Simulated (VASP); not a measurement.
Runs of VASP 6.6.1 on Os. The structure is that of space group P6_3/mmc (No. 194), or close to it. The cells are those of the table. 

```tsv
cell	k mesh	gap on the mesh (eV)	pressure (GPa)
a = 2.820, b = 2.820, c = 9.042 Å, angles 90.0, 90.0, 120.0°, 4 atoms	15 × 15 × 4	none	(a)
a = 2.667, b = 2.667, c = 8.552 Å, angles 90.0, 90.0, 120.0°, 4 atoms	15 × 15 × 4	none	64.4
a = 2.784, b = 2.784, c = 8.924 Å, angles 90.0, 90.0, 120.0°, 4 atoms	17 × 17 × 5	none	(b)
a = 2.707, b = 2.707, c = 8.680 Å, angles 90.0, 90.0, 120.0°, 4 atoms	15 × 15 × 4	none	38.7
a = 2.746, b = 2.746, c = 8.804 Å, angles 90.0, 90.0, 120.0°, 4 atoms	15 × 15 × 4	none	18.4
```

Alike in all rows: task single point; level BLYP; potentials or basis VASP PAW PBE potentials, release 64 (Os); no spin polarisation; cutoff (eV) 520; smearing fermi-dirac 0.1 eV.

**Question.** Estimate the missing entries.

**Answer.** (a) -10.2; (b) 2.5.

Caveats: the PAW data sets were made with another functional, which shifts forces and pressure a little; spin-orbit coupling is left out, which moves the levels of the heavy elements; the cell stands under pressure (at least some runs); the cell stands under tension (at least some runs).

A k mesh can miss the band edges, and the runs leave out spin-orbit coupling on Os.

A gap of «none» marks levels without a gap at the run's occupations.

Run times: 5 timed runs behind this (BLYP single point; inputs of 4 atoms) needed 2.4 to 3.8 min of wall time each (median 2.8 min), on one MPI rank of AMD EPYC 7R13. Launch command: `mpirun -np 1 vasp_std > vasp.out`. The hosts were shared with other jobs.
